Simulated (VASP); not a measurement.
# BaZnPF (P1) in VASP: single point with PBE

Aim: the single point of BaZnPF with PBE.

Everything below comes from runs of VASP 6.6.1. Logs are shortened: lines on timing, memory, paths and dates and some standing lists are left out, and cuts for length are marked.

### 1 The cell of the first run

The typed cell holds 8 atoms: a = 4.142 Å, b = 4.122 Å, c = 9.289 Å, α = 90.12°, β = 89.81°, γ = 89.89°.

### 2 Single point, PBE

Contents of POSCAR:

```
BaZnPF
1.0
    4.1417380000      0.0041030000      0.0066940000
    0.0041030000      4.1221120000     -0.0041520000
    0.0152310000     -0.0094470000      9.2887920000
Ba Zn P F
2 2 2 2
Direct
    0.2492980000      0.2468570000      0.3329270000
    0.7411590000      0.7335210000      0.6740780000
    0.2428180000      0.7497620000      0.9982510000
    0.7788910000      0.2328330000      0.0011400000
    0.7265390000      0.7370200000      0.1509440000
    0.2470460000      0.2618230000      0.8554740000
    0.2388800000      0.7716470000      0.4997790000
    0.7371890000      0.2556350000      0.4853860000
```

Contents of INCAR.step1:

```
PREC = Accurate
ENCUT = 520
EDIFF = 1E-7
ISMEAR = -1
SIGMA = 0.1
LREAL = False
LASPH = True
NELM = 100
ALGO = Normal
ISIF = 2
LWAVE = False
LCHARG = True
GGA = PE
NBANDS = 44
```

Contents of KPOINTS.step1:

```
Automatic mesh
0
Gamma
  4 5 2
  0 0.5 0
```

Contents of INCAR.step2:

```
PREC = Accurate
ENCUT = 520
EDIFF = 1E-7
ISMEAR = -5
SIGMA = 0.1
LREAL = False
LASPH = True
NELM = 100
ALGO = Normal
ISIF = 2
LWAVE = False
LCHARG = False
GGA = PE
LORBIT = 11
NBANDS = 44
NEDOS = 1001
ICHARG = 11
```

Contents of KPOINTS.step2:

```
regular mesh
0
Gamma
  6 8 3
```

Potentials or basis: VASP PAW PBE potentials, release 64 (Ba_sv, Zn, P, F).

On the command line:

```console
> cat potpaw_PBE.64/Ba_sv/POTCAR potpaw_PBE.64/Zn/POTCAR potpaw_PBE.64/P/POTCAR potpaw_PBE.64/F/POTCAR > POTCAR
> cp INCAR.step1 INCAR
> cp KPOINTS.step1 KPOINTS
> mpirun -np 1 vasp_std > vasp.out
> cp INCAR.step2 INCAR
> cp KPOINTS.step2 KPOINTS
> mpirun -np 1 vasp_std > vasp.out
```

OUTCAR:

```text
PREC = Accurate
   ENCUT = 520
   EDIFF = 1E-7
   ISMEAR = -5
   LREAL = False
   LASPH = True
   NELM = 100
   ISIF = 2
   GGA = PE
   LORBIT = 11
   ICHARG = 11

 ion  position               nearest neighbor table
   1  0.249  0.247  0.333-   8 2.47   7 2.50   8 2.55   7 2.66   5 3.29   5 3.34   5 3.41   5 3.46
                             4 3.65   3 3.72   3 3.74   4 3.78   2 4.27   2 4.29   2 4.33   2 4.35
   2  0.741  0.734  0.674-   7 2.62   8 2.63   7 2.64   8 2.78   6 3.29   6 3.32   6 3.42   6 3.46
                             3 3.65   3 3.66   4 3.67   4 3.68   1 4.27   1 4.29   1 4.33   1 4.35
   3  0.243  0.750  0.998-   6 2.41   5 2.46   6 2.50   5 2.56   4 2.76   4 2.87   4 2.99   2 3.65
                             2 3.66   1 3.72   1 3.74
   4  0.779  0.233  0.001-   6 2.36   5 2.48   5 2.51   6 2.59   3 2.76   3 2.87   3 2.99   1 3.65
                             2 3.67   2 3.68   1 3.78
   5  0.727  0.737  0.151-   3 2.46   4 2.48   4 2.51   3 2.56   1 3.29   1 3.34   1 3.41   1 3.46

   6  0.247  0.262  0.855-   4 2.36   3 2.41   3 2.50   4 2.59   2 3.29   2 3.32   2 3.42   2 3.46

   7  0.239  0.772  0.500-   1 2.50   2 2.62   2 2.64   1 2.66
   8  0.737  0.256  0.485-   1 2.47   1 2.55   2 2.63   2 2.78

  LATTYP: Found a triclinic cell.
 ALAT       =    10.1580306608
 B/A-ratio  =     0.4077311420
 C/A-ratio  =     0.4057987489
 COS(alpha) =     0.0019843770
 COS(beta)  =     0.0026586597
 COS(gamma) =     0.4047547375

  Lattice vectors:

 A1 = (  -4.1265070000,  -0.0135500000,   9.2820980000)
 A2 = (  -4.1417380000,  -0.0041030000,  -0.0066940000)
 A3 = (  -0.0041030000,  -4.1221120000,   0.0041520000)

Analysis of symmetry for initial positions (statically):
=====================================================================
 Subroutine PRICEL returns:
 Original cell was already a primitive cell.

 Routine SETGRP: Setting up the symmetry group for a
 triclinic supercell.

 Subroutine GETGRP returns: Found  1 space group operations
 (whereof  1 operations were pure point group operations)
 out of a pool of  2 trial point group operations.

The static configuration has the point symmetry C_1 .

Analysis of symmetry for dynamics (positions and initial velocities):
=====================================================================
 Subroutine PRICEL returns:
 Original cell was already a primitive cell.

 Routine SETGRP: Setting up the symmetry group for a
 triclinic supercell.

 Subroutine GETGRP returns: Found  1 space group operations
 (whereof  1 operations were pure point group operations)
 out of a pool of  2 trial point group operations.

The dynamic configuration has the point symmetry C_1 .

 Subroutine INISYM returns: Found  1 space group operations
 (whereof  1 operations are pure point group operations),
 and found     1 'primitive' translations

----------------------------------------------------------------------------------------

                                     Primitive cell

  volume of cell :     158.5841

  direct lattice vectors                    reciprocal lattice vectors
     4.141738000  0.004103000  0.006694000     0.241445412 -0.000240725 -0.000396147
     0.004103000  4.122112000 -0.004152000    -0.000240725  0.242594576  0.000247121
     0.015231000 -0.009447000  9.288792000    -0.000174106  0.000108611  0.107657021

  length of vectors
     4.141745442  4.122116133  9.288809291     0.241445857  0.242594822  0.107657217

  position of ions in fractional coordinates (direct lattice)
     0.249298000  0.246857000  0.332927000
     0.741159000  0.733521000  0.674078000
     0.242818000  0.749762000  0.998251000
     0.778891000  0.232833000  0.001140000
     0.726539000  0.737020000  0.150944000
     0.247046000  0.261823000  0.855474000
     0.238880000  0.771647000  0.499779000
     0.737189000  0.255635000  0.485386000

  ion indices of the primitive-cell ions
   primitive index   ion index
                 1           1
                 2           2
                 3           3
                 4           4
                 5           5
                 6           6
                 7           7
                 8           8

----------------------------------------------------------------------------------------

 KPOINTS: regular mesh

Automatic generation of k-mesh.
 Grid dimensions read from file:
 generate k-points for:    6    8    3

 Generating k-lattice:

  Cartesian coordinates                     Fractional coordinates (reciprocal lattice)
     0.040240902 -0.000040121 -0.000066025     0.166666667  0.000000000  0.000000000
    -0.000030091  0.030324322  0.000030890    -0.000000000  0.125000000  0.000000000
    -0.000058035  0.000036204  0.035885674     0.000000000 -0.000000000  0.333333333

  Length of vectors
     0.040240976  0.030324353  0.035885739

  Shift w.r.t. Gamma in fractional coordinates (k-lattice)
     0.000000000  0.000000000  0.000000000

 TETIRR: Found    432 inequivalent tetrahedra from      864

 Subroutine IBZKPT returns following result:
 ===========================================

 Found     74 irreducible k-points:

 Following reciprocal coordinates:
            Coordinates               Weight
  0.000000  0.000000  0.000000      1.000000
  0.166667  0.000000 -0.000000      2.000000
  0.333333  0.000000 -0.000000      2.000000
  0.500000  0.000000  0.000000      1.000000
 -0.000000  0.125000  0.000000      2.000000
  0.166667  0.125000  0.000000      2.000000
[... 16 lines left out ...]
 -0.000000  0.500000  0.000000      1.000000
  0.166667  0.500000  0.000000      2.000000
 [... further k-points ...]
   k-points           NKPTS =     74   k-points in BZ     NKDIM =     74   number of bands    NBANDS=     44
   number of dos      NEDOS =   1001   number of ions     NIONS =      8
   total plane-waves  NPLWV =  71680
   dimension x,y,z NGX =    32 NGY =   32 NGZ =   70
   dimension x,y,z NGXF=    64 NGYF=   64 NGZF=  140
   ions per type =               2   2   2   2
   NGX,Y,Z   is equivalent  to a cutoff of  12.84, 12.91, 12.53 a.u.
   NGXF,Y,Z  is equivalent  to a cutoff of  25.69, 25.81, 25.06 a.u.
 SYSTEM =  unknown system
   PREC   = accura    normal or accurate (medium, high low for compatibility)
   ISTART =      0    job   : 0-new  1-cont  2-samecut
   ICHARG =     11    charge: 1-file 2-atom 10-const
   ISPIN  =      1    spin polarized calculation?
   LNONCOLLINEAR =      F non collinear calculations
   LSORBIT =      F    spin-orbit coupling
   LASPH  =      T    aspherical Exc in radial PAW
   ENCUT  =  520.0 eV  38.22 Ry    6.18 a.u.   7.70  7.66 17.27*2*pi/ulx,y,z
   NELM   =    100;   NELMIN=  2; NELMDL=  0     # of ELM steps
   EDIFF  = 0.1E-06   stopping-criterion for ELM
   LREAL  =      F    real-space projection
   EDIFFG = 0.1E-05   stopping-criterion for IOM
   NSW    =      0    number of steps for IOM
   IBRION =     -1    ionic relax: 0-MD 1-quasi-New 2-CG
   NFREE  =      0    steps in history (QN), initial steepest desc. (CG)
   ISIF   =      2    stress and relaxation
   ISYM   =      2    0-nonsym 1-usesym 2-fastsym
   POTIM  = 0.5000    time-step for ionic-motion
   TEBEG  =    0.0;   TEEND  =   0.0 temperature during run
   PSTRESS=    0.0 pullay stress
   NELECT =      68.0000    total number of electrons
   NUPDOWN=      -1.0000    fix difference up-down
   EMIN   =  10.00;   EMAX   =-10.00  energy-range for DOS
   EFERMI =   0.00;   METHOD = LEGACY
   ISMEAR =    -5;   SIGMA  =   0.10  broadening in eV -4-tet -1-fermi 0-gaus
   EFERMI_NEDOS =   21; number of points for ismear=-14 and -15
   IALGO  =     38    algorithm
   IMIX   =      4    mixing-type and parameters
     AMIX     =   0.40;   BMIX     =  1.00
     AMIX_MAG =   1.60;   BMIX_MAG =  1.00
  volume/ion in A,a.u.               =      19.82       133.77
  Fermi-wavevector in a.u.,A,eV,Ry     =   1.234500  2.332868 20.735162  1.523991
  Thomas-Fermi vector in A             =   2.369188
   LORBIT       =     11    0 simple, 1 ext, 2 COOP (PROOUT), +10 PAW based schemes
   GGA     = PE    functional components
   LHFCALC =     F    Hartree Fock is set to
   AEXX    =    0.0000 exact exchange contribution
   IVDW    =     0    specifies the selected vdW correction
   LEPSILON=     F    determine dielectric tensor
   LRPA    =     F    only Hartree local field effects (RPA)
 non-spin polarized calculation
 Fermi weights with tetrahedron method with Bloechl corrections
  energy-cutoff  :      520.00
  volume of cell :      158.58
 maximum number of plane-waves:      4296

 number of electron      67.9999976 magnetization

 Free energy of the ion-electron system (eV)
  ---------------------------------------------------
  ext. energy  EPLUGINS =         0.00000000
  ---------------------------------------------------
  free energy    TOTEN  =       -35.11530423 eV

  energy without entropy =      -35.11530423  energy(sigma->0) =      -35.11530423

 E-fermi :   3.4442     XC(G=0):  -9.8600

 val. band max:        3.4250903163   @ k =   0.0000   0.0000   0.0000
 cond. band min:       3.9169490605   @ k =   0.0000   0.0000   0.0000
 fundamental gap:      0.4918587441
 Fermi energy:         3.4441666684

 k-point     1 :       0.0000    0.0000    0.0000
  band No.  band energies     occupation
      1     -24.0228      2.00000
      2     -23.5740      2.00000
      3     -20.0653      2.00000
      4     -19.9788      2.00000
      5      -9.3166      2.00000
      6      -9.0874      2.00000
[... 36 lines left out ...]
     43       8.8571      0.00000
     44       8.9563      0.00000

 k-point     2 :       0.1667    0.0000   -0.0000
  band No.  band energies     occupation
      1     -23.9975      2.00000
      2     -23.5519      2.00000
      3     -20.0899      2.00000
      4     -20.0141      2.00000
      5      -9.3931      2.00000
      6      -9.1225      2.00000
[... 36 lines left out ...]
     43       8.5338      0.00000
     44       8.6870      0.00000

 k-point     3 :       0.3333    0.0000   -0.0000
  band No.  band energies     occupation
      1     -23.9456      2.00000
      2     -23.5062      2.00000
      3     -20.1560      2.00000
      4     -20.0715      2.00000
      5      -9.5113      2.00000
      6      -9.1952      2.00000
[... 36 lines left out ...]
     43       8.6218      0.00000
     44       9.2630      0.00000

 k-point     4 :       0.5000    0.0000    0.0000
  band No.  band energies     occupation
      1     -23.9190      2.00000
      2     -23.4825      2.00000
      3     -20.1967      2.00000
      4     -20.0944      2.00000
      5      -9.5567      2.00000
      6      -9.2446      2.00000
[... 882 lines left out ...]
     43       9.1024      0.00000
     44       9.3464      0.00000

 k-point    23 :      -0.0000    0.5000    0.0000
  band No.  band energies     occupation
      1     -23.9292      2.00000
      2     -23.5090      2.00000
      3     -20.1349      2.00000
      4     -20.0672      2.00000
      5      -9.6048      2.00000
      6      -9.2115      2.00000
[... 36 lines left out ...]
     43       8.9611      0.00000
     44       8.9872      0.00000

 k-point    24 :       0.1667    0.5000    0.0000
  band No.  band energies     occupation
      1     -23.9110      2.00000
      2     -23.4785      2.00000
      3     -20.1528      2.00000
      4     -20.1085      2.00000
      5      -9.5658      2.00000
      6      -9.2511      2.00000
[... 36 lines left out ...]
     43       9.1899      0.00000
     44       9.4887      0.00000

 [... further k-points ...]

------------------------ aborting loop because EDIFF is reached ----------------------------------------

  FORCE on cell =-STRESS in cart. coord.  units (eV):
  Direction    XX          YY          ZZ          XY          YZ          ZX
  --------------------------------------------------------------------------------------
  -------------------------------------------------------------------------------------
  Total        4.6678245      3.7052529      4.6638620      0.0416429     -0.2230458     -0.1871206
  in kB       47.1590968     37.4342220     47.1190637      0.4207188     -2.2534347     -1.8904818
  external PRESSURE =      43.9041275 kB  Pullay stress =       0.0000000 kB

 VOLUME and BASIS-vectors are now :
 -----------------------------------------------------------------------------
  energy-cutoff  :      520.00
  volume of cell :      158.58
      direct lattice vectors                 reciprocal lattice vectors
     4.141738000  0.004103000  0.006694000     0.241445412 -0.000240725 -0.000396147
     0.004103000  4.122112000 -0.004152000    -0.000240725  0.242594576  0.000247121
     0.015231000 -0.009447000  9.288792000    -0.000174106  0.000108611  0.107657021

 POSITION                                       TOTAL-FORCE (eV/Angst)
 -----------------------------------------------------------------------------------
      1.03861      1.01545      3.09313        -0.309935      0.255252     -0.849550
      3.08296      3.02033      6.26329        -0.008885      0.320274     -0.150102
      1.02397      3.08217      9.27106         0.085153      0.086474      0.354923
      3.22694      0.96295      0.01484        -0.644996      0.093773      0.388192
      3.01446      3.03963      1.40389         0.262222      0.049759     -0.175233
      1.03730      1.07220      7.94689         0.359516     -0.293775     -0.735055
      1.00016      3.17707      4.64074         0.028888     -0.469190      0.395289
      3.06169      1.05220      4.51252         0.228037     -0.042567      0.771535
 -----------------------------------------------------------------------------------
    total drift:                               -0.003180     -0.002005     -0.000329

  FREE ENERGIE OF THE ION-ELECTRON SYSTEM (eV)
  ---------------------------------------------------
  free  energy   TOTEN  =       -35.1153042275 eV

  energy  without entropy=      -35.1153042275  energy(sigma->0) =      -35.11530423

 total charge

# of ion       s       p       d       tot
------------------------------------------
    1        2.010   5.634   0.317   7.960
    2        2.005   5.625   0.280   7.910
    3        0.541   0.489   9.764  10.795
    4        0.543   0.488   9.764  10.794
    5        1.031   1.486   0.000   2.517
    6        1.024   1.509   0.000   2.533
    7        1.738   4.373   0.000   6.110
    8        1.738   4.375   0.000   6.113
--------------------------------------------------
tot         10.629  23.979  20.125  54.733
```

Run time: 4.6 min. Hardware: 1 thread of Intel Xeon 6975P-C (Granite Rapids), shared host; peak memory 0.56 GiB.

What came out:

- Valence electrons inside the program's atomic spheres: Ba 7.96, 7.91; Zn 10.79; P 2.52, 2.53; F 6.11

Levels at points of the mesh, in eV from the valence-band top:
```
           k point  band 32  band 33  band 34  band 35  band 36  band 37
(0.00, 0.00, 0.00)    -0.49    -0.10     0.00     0.49     1.55     2.33
(0.50, 0.00, 0.00)    -1.05    -0.89    -0.78     1.93     2.15     2.78
(0.00, 0.50, 0.00)    -0.99    -0.89    -0.78     1.90     2.14     2.94
(0.50, 0.50, 0.00)    -2.48    -2.34    -2.30     2.62     2.69     3.36
```

Caveat: spin-orbit coupling is left out, which moves the levels of the heavy elements.
